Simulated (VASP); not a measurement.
Tb2N: relaxation of cell and atoms with PBE

The system is Tb2N.

```xyz
6
Lattice="3.6768 0.0000 0.0000 0.0000 3.6768 0.0000 0.0000 0.0000 11.4146" Properties=species:S:1:pos:R:3 pbc="T T T"
Tb    0.0000    1.8384    1.2737
Tb    0.0000    1.8384    6.9810
Tb    1.8384    0.0000    4.4336
Tb    1.8384    0.0000   10.1409
N     0.0000    0.0000    0.0000
N     1.8384    1.8384    5.7073
```

The cell was generated, and may not be a known phase.

```json
{
  "Program": "VASP 6.6.1",
  "Task": "relaxation of cell and atoms",
  "Functional": "PBE",
  "Potentials or basis": "VASP PAW PBE potentials, release 64 (Tb_3, N), 4f in core",
  "Cutoff": "600 eV",
  "k mesh": "10 × 10 × 4",
  "Occupations": "gaussian, width 0.1 eV",
  "Spin": "no spin polarisation",
  "Dipole correction": "no",
  "Further INCAR settings": "ALGO = Normal; EDIFF = 1e-07; IBRION = 2; EDIFFG = -0.01; NSW = 100; ISIF = 3"
}
```

```
Relaxed volume                        : 25.79 Å³/atom
Relaxed cell                          : a = 3.677 Å, b = 3.677 Å, c = 11.448 Å, α = 90.00°, β = 90.00°, γ = 90.00°
Space group after relaxing (to 0.1 Å) : P4_2/nmc (No. 137)
Energy gained by relaxing             : 0.6 meV/atom
Ionic steps                           : 6
Pressure after relaxing               : 0.0 GPa
Largest force after relaxing          : 0.004 eV/Å
Band gap on the k mesh                : zero (bands 23 and 24 overlap by 1.62 eV)
```

Forces in eV/Å, atoms in the order of the input:
```
Tb   0.000  0.000  0.004
Tb   0.000  0.000  0.004
Tb   0.000  0.000 -0.004
Tb   0.000  0.000 -0.004
N    0.000  0.000  0.000
N    0.000  0.000  0.000
```

The path:
| step | energy change (eV) | largest force (eV/Å) | pressure (GPa) | volume (Å³) |
| --- | --- | --- | --- | --- |
| 1 | 0.0000 | 0.1388 | 0.58 | 154.31 |
| 2 | -0.0006 | 0.0574 | -0.66 | 156.41 |
| 3 | -0.0030 | 0.0337 | -0.08 | 155.42 |
| 4 | -0.0030 | 0.0358 | -0.06 | 155.40 |
| 5 | -0.0033 | 0.0271 | -0.04 | 155.22 |
| 6 | -0.0037 | 0.0039 | 0.01 | 154.75 |

Final structure:
```xyz
6
Lattice="3.6766 0.0000 0.0000 0.0000 3.6766 0.0000 0.0000 0.0000 11.4482" Properties=species:S:1:pos:R:3 pbc="T T T"
Tb    0.0000    1.8383    1.2871
Tb    0.0000    1.8383    7.0112
Tb    1.8383    0.0000    4.4370
Tb    1.8383    0.0000   10.1611
N     0.0000    0.0000   11.4482
N     1.8383    1.8383    5.7241
```

Levels at points of the mesh, in eV from the Fermi level:
```
           k point  band 21  band 22  band 23  band 24  band 25  band 26
(0.00, 0.00, 0.00)    -2.74    -1.70    -1.52    -0.42     0.73     1.00
(0.50, 0.00, 0.00)    -0.75    -0.75    -0.33    -0.33     0.75     0.75
(0.50, 0.50, 0.00)    -0.23    -0.23     0.85     0.85     0.89     0.89
(0.00, 0.00, 0.50)    -2.60    -2.60    -0.72    -0.72     0.73     0.73
(0.50, 0.00, 0.50)    -0.80    -0.80    -0.20    -0.20     0.62     0.62
(0.50, 0.50, 0.50)    -0.23    -0.23     0.90     0.90     1.18     1.18
```

Wall time 15 min on 1 thread of AMD EPYC 7R13 Processor (Zen 3), on a shared host, peak memory 0.45 GiB.

Caveat: spin-orbit coupling is left out, which moves the levels of the heavy elements; the 4f electrons are frozen in the core, so they carry no moment and show no levels; the run has no spin polarisation. With open d or f shells a metallic result of PBE can be an artefact of self-interaction; +U or a hybrid may open a gap.
